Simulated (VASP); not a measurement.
Write the native input for VASP 6.6.1 that does the following.

```yaml
Task: single point
Functional: PBE
Potentials_or_basis: VASP PAW PBE potentials, release 64 (Sb, S, Au)
Cutoff: 500 eV
k_mesh: 2 × 2 × 2
Occupations: gaussian, width 0.15 eV
Spin: no spin polarisation
Dipole_correction: no
Further_INCAR_settings: ALGO = Normal; EDIFF = 1e-06; NBANDS = 37
```

The structure of SbAu3S3 lies in POSCAR:

```
SbAu3S3
1.0
    5.2569505493      0.0000000000      0.0000000000
    0.0000000000      5.2569505493      0.0000000000
    0.0000000000      0.0000000000      5.2569505493
Sb S Au
1 3 3
Direct
    0.0000000000      0.0000000000      0.0000000000
    0.5000000000      0.0000000000      0.0000000000
    0.0000000000      0.5000000000      0.0000000000
    0.0000000000      0.0000000000      0.5000000000
    0.5000000000      0.0000000000      0.5000000000
    0.5000000000      0.5000000000      0.0000000000
    0.0000000000      0.5000000000      0.5000000000
```

The cell was generated, and may not be a known phase.

One way to write it, as run:

INCAR

```
SYSTEM = SbAu3S3
PREC     = Accurate       ! precision mode
ENCUT    = 500            ! plane-wave cutoff, eV
EDIFF    = 1E-6           ! SCF threshold, eV
ISMEAR   = 0              ! smearing method
SIGMA    = 0.15           ! smearing width, eV
LREAL    = .False.        ! projectors in reciprocal space
LASPH    = .True.         ! aspherical terms in the spheres
NELM     = 120            ! most SCF steps
ALGO     = Normal         ! electronic algorithm
ISIF     = 2              ! what is computed and relaxed
LWAVE    = .False.        ! write WAVECAR
LCHARG   = .True.         ! write CHGCAR
GGA      = PE             ! functional
LELF     = .True.         ! ELF
LVHAR    = .True.       
NBANDS   = 37             ! bands
GGA_COMPAT= .False.
```

KPOINTS

```
regular mesh
0
Gamma
  2 2 2
  0 0 0
```

Potentials or basis: VASP PAW PBE potentials, release 64 (Sb, S, Au).

The run is started by

```bash
$ cat potpaw_PBE.64/Sb/POTCAR potpaw_PBE.64/S/POTCAR potpaw_PBE.64/Au/POTCAR > POTCAR
$ mpirun -np 1 vasp_std > vasp.out
```

It gave:

* Pressure: -0.1 GPa
* Band gap on the k mesh: zero (bands 28 and 29 overlap by 1.20 eV)

Caveat: the k points lie up to 0.60 Å⁻¹ apart, too coarse for converged energies and pressures of a metal; spin-orbit coupling is left out, which moves the levels of the heavy elements.

It took 25 s on 1 thread of Intel Xeon 8481C, with other jobs on the host, peak memory 0.25 GiB.
